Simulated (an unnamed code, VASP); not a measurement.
# Two plane-wave programs on Al3CrN4

File INCAR:

```
PREC = Accurate
ENCUT = 520
EDIFF = 1E-7
ISMEAR = 0
SIGMA = 0.1
LREAL = F
LASPH = T
NELM = 150
ALGO = Normal
ISIF = 2
LWAVE = F
LCHARG = F
ISPIN = 2
MAGMOM = 0 0 0 2.38 0 0 0 0
LORBIT = 11
LMAXMIX = 4
GGA = PE
NBANDS = 34
```

Contents of KPOINTS:

```
Automatic mesh
0
Gamma
  8 8 8
```

The input POSCAR:

```
Al3CrN4
1.0
    4.4361792645      0.0000000000      0.0000000000
    0.0000000000      4.4361792645      0.0000000000
    0.0000000000      0.0000000000      4.4361792645
Al Cr N
3 1 4
Direct
    0.0000000000      0.5000000000      0.5000000000
    0.5000000000      0.0000000000      0.5000000000
    0.5000000000      0.5000000000      0.0000000000
    0.0000000000      0.0000000000      0.0000000000
    0.2542966839      0.2542966839      0.7457033161
    0.2542966839      0.7457033161      0.2542966839
    0.7457033161      0.2542966839      0.2542966839
    0.7457033161      0.7457033161      0.7457033161
```

Input for the unnamed code:

```yaml
crystal:
  lattice:
    - [4.4361792715, 0.0, 0.0]
    - [0.0, 4.4361792715, 0.0]
    - [0.0, 0.0, 4.4361792715]
  atoms:
    - { symbol: Al, position: [0.0, 0.5, 0.5] }
    - { symbol: Al, position: [0.5, 0.0, 0.5] }
    - { symbol: Al, position: [0.5, 0.5, 0.0] }
    - { symbol: Cr, position: [0.0, 0.0, 0.0], spin: 2.38 }
    - { symbol: "N", position: [0.2542966833, 0.2542966833, 0.7457033167] }
    - { symbol: "N", position: [0.2542966833, 0.7457033167, 0.2542966833] }
    - { symbol: "N", position: [0.7457033167, 0.2542966833, 0.2542966833] }
    - { symbol: "N", position: [0.7457033167, 0.7457033167, 0.7457033167] }
basis:
  ecutwfc: 420
kpoints:
  mp_grid: { grid: [8, 8, 8] }
  band_path:
    path:
      - [[0.0, 0.0, 0.0], [0.0, 0.5, 0.0], [0.5, 0.5, 0.0], [0.0, 0.0, 0.0], [0.5, 0.5, 0.5], [0.0, 0.5, 0.0]]
      - [[0.5, 0.5, 0.5], [0.5, 0.5, 0.0]]
    npoints: 14
hamiltonian:
  xc: pbe
scf:
  occupations: { method: gaussian, width: 0.1 }
  n_extra_bands: 20
output:
  forces: true
  stress: true
  eigenvalues: true
  populations: true
  dos: { projected: true, de: 0.02, nscf_kmesh: { grid: [10, 10, 10] } }
  bader: true
magnetization:
  spin_polarized: true
checkpoint:
  read: start.run
  write: ck
  compress: false
  write_wavefunctions: false
  write_every: 100000
```

Alike in both runs: task single point; functional PBE; k mesh 8 × 8 × 8; occupations gaussian, width 0.1 eV; collinear spin.

|  | VASP | unnamed code |
| --- | --- | --- |
| version | VASP 6.6.1 | unnamed code |
| potentials or method | VASP PAW PBE potentials, release 64 (Al, Cr_pv, N) | scalar-relativistic, plane waves, PAW |
| plane-wave cutoff (eV) | 520 | 420 |
| valence electrons in the cell | 41 | 43 |

|  | VASP | unnamed code | unnamed code less VASP |
| --- | --- | --- | --- |
| gap on the k mesh at the Fermi level (eV) | none | none | - |
| pressure (GPa) | -0.1 | 0.0 | +0.09 |
| rms of the force components (eV/Å) | 0.019 | 0.000 | -0.0192 |
| net moment per atom (μB) | 0.37 | 0.38 | 0.000 |
| size of the moment on the site where the two differ most (μB) | 2.59 | 2.16 | -0.433 |

Site moments also hang on the region over which each program counts them. Atom by atom the forces differ by 0.019 eV/Å (rms over components). A gap of «none» marks a metal or a gap that the smearing closes. VASP's potentials hold 41 valence electrons a cell and the unnamed code's 43, so a difference there can come from the potentials and not from the codes. The unnamed code's warnings: stability check not made.

Run times:

|  | unnamed code | VASP |
| --- | --- | --- |
| wall time | 269 s | not given |
| run on | 1 thread | 1 core |
| processor | Arm Neoverse N1 | Intel Xeon Platinum 8375C (Ice Lake) |
| launch command | `dft run input.yaml --threads 1 --pin off --max-ram 2560MiB --backend cpu --events-out ev --progress --plain --runs-dir out` | `mpirun -np 1 vasp_std > vasp.out` |

Each time is that of a single run on a host shared with other jobs, which can slow it. A run may also have computed things that aren't shown. The unnamed code was a development build.
